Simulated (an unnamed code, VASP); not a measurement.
One calculation of GaP, two programs

```
Ga P
1.0
    -0.02556    2.72709    2.72709
     2.72709   -0.02556    2.72709
     2.72709    2.72709   -0.02556
Ga P
1 1
Cartesian
  -0.0033 -0.0033 -0.0033
  1.3604 1.3604 1.3604
```

Change from the starting cell: epitaxial_111 strain +1.0%.

Alike in both runs: task single point; functional r2SCAN; k mesh 8 × 8 × 8; no spin polarisation.

|  | VASP | unnamed code |
| --- | --- | --- |
| version | VASP 6.6.1 | unnamed code |
| potentials or method | VASP PAW PBE potentials, release 64 (Ga_d, P) | plane waves, PAW |
| plane-wave cutoff (eV) | 520 | 500 |
| occupations | gaussian, width 0.01 eV | fixed |
| valence electrons in the cell | 18 | 18 |

```csv
,VASP,unnamed code,unnamed code less VASP
gap on the k mesh at the Fermi level (eV),1.77,1.78,+0.004
pressure (GPa),-1.4,-1.3,+0.05
"traceless stress, the component that is largest in VASP (GPa)",0.67,0.66,-0.005
```

VASP's potentials were made for PBE, not for r2SCAN.

Run times:

|  | VASP | unnamed code |
| --- | --- | --- |
| wall time | not given | 3.3 s |
| run on | 1 core | 2 threads |
| processor | Intel Xeon 8259CL | AMD EPYC 7R13 (Zen 3) |
| launch command | `mpirun -np 1 vasp_std > vasp.out` | `dft run input.yaml --threads 2 --pin off --max-ram 29491MiB --backend cpu --events-out ev --progress --plain --runs-dir out` |

Each time is that of a single run on a host shared with other jobs, which can slow it. A time includes anything else that the run computed. The unnamed code was a development build.
